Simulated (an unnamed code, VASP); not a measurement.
**Sr in VASP and in the unnamed code**

The input POSCAR:

```
Sr
1.0
    0.0000000000      3.0336031300      3.0336031300
    3.0336031300      0.0000000000      3.0336031300
    3.0336031300      3.0336031300      0.0000000000
Sr
1
Direct
    0.0000000000      0.0000000000      0.0000000000
```

File INCAR.step1:

```
SYSTEM = Sr
PREC = Accurate ; ENCUT = 600
ISMEAR = 0 ; SIGMA = 0.1
LREAL = .False. ; LASPH = .True.
NELM = 60 ; GGA = PE
ALGO = Normal ; EDIFF = 1E-4
LWAVE = .True. ; LCHARG = .False.
```

INCAR.step2

```
SYSTEM = Sr
PREC = Accurate ; ENCUT = 600
EDIFF = 1E-7 ; ISMEAR = 0
SIGMA = 0.1 ; LREAL = .False.
LASPH = .True. ; NELM = 60
ALGO = Normal ; ISIF = 3
LWAVE = .False. ; LCHARG = .False.
METAGGA = R2SCAN ; LMIXTAU = .True.
IBRION = 2 ; NSW = 100
EDIFFG = -0.002 ; ISTART = 1
```

Contents of KPOINTS:

```
Automatic mesh
0
Gamma
  12 12 12
  0 0 0
```

Input for the unnamed code:

```yaml
crystal:
  lattice:
    - [0.0, 3.03360313, 3.03360313]
    - [3.03360313, 0.0, 3.03360313]
    - [3.03360313, 3.03360313, 0.0]
  atoms:
    - { symbol: Sr, position: [0.0, 0.0, 0.0] }
basis:
  ecutwfc: 500
kpoints:
  mp_grid: { grid: [12, 12, 12] }
hamiltonian:
  xc: r2scan
  pseudopotentials: { kind: paw, paw: { folder: soft_1 } }
scf:
  occupations: { method: gaussian, width: 0.1 }
output:
  forces: true
  stress: true
  eigenvalues: true
  write_density: true
  write_potential: true
  elf: true
  volumetric_format: npy
relax:
  adjacent_minimum: "off"
  f_tol: 0.002
  max_steps: 80
  cell: { stress_tol: 0.02 }
```

Alike in both runs: task relaxation of cell and atoms; functional r2SCAN; k mesh 12 × 12 × 12; occupations gaussian, width 0.1 eV; no spin polarisation.

```csv
,VASP,unnamed code
version,VASP 6.6.1,unnamed code
potentials or method,"VASP PAW PBE potentials, release 64 (Sr_sv)","scalar-relativistic, plane waves, PAW"
plane-wave cutoff (eV),600,500
valence electrons in the cell,10,10
```

|  | VASP | unnamed code | unnamed code less VASP |
| --- | --- | --- | --- |
| gap on the k mesh at the Fermi level, each at its own relaxed structure (eV) | none | none | - |
| relaxed volume (Å³/atom) | 56.81 | 56.74 | -0.069 |
| relaxed length of the cell vector where the two differ most in proportion (Å) | 4.315 | 4.313 | -0.0018 |

VASP's potentials were made for PBE, not for r2SCAN. A gap of «none» marks a metal or a gap that the smearing closes.

Time and hardware:

|  | VASP | unnamed code |
| --- | --- | --- |
| wall time | not given | 6.2 s |
| run on | 1 core | 4 threads |
| processor | Intel Xeon 6975P-C (Granite Rapids) | Arm Neoverse V2 |
| launch command | `mpirun -np 1 vasp_std > vasp.out` | `dft run input.yaml --threads 4 --pin off --max-ram 10240MiB --backend cpu --events-out ev --progress --plain --runs-dir out` |

Each time is that of a single run on a host shared with other jobs, which can slow it. The unnamed code's time covers its whole relaxation, of 4 steps. The unnamed code was a development build.
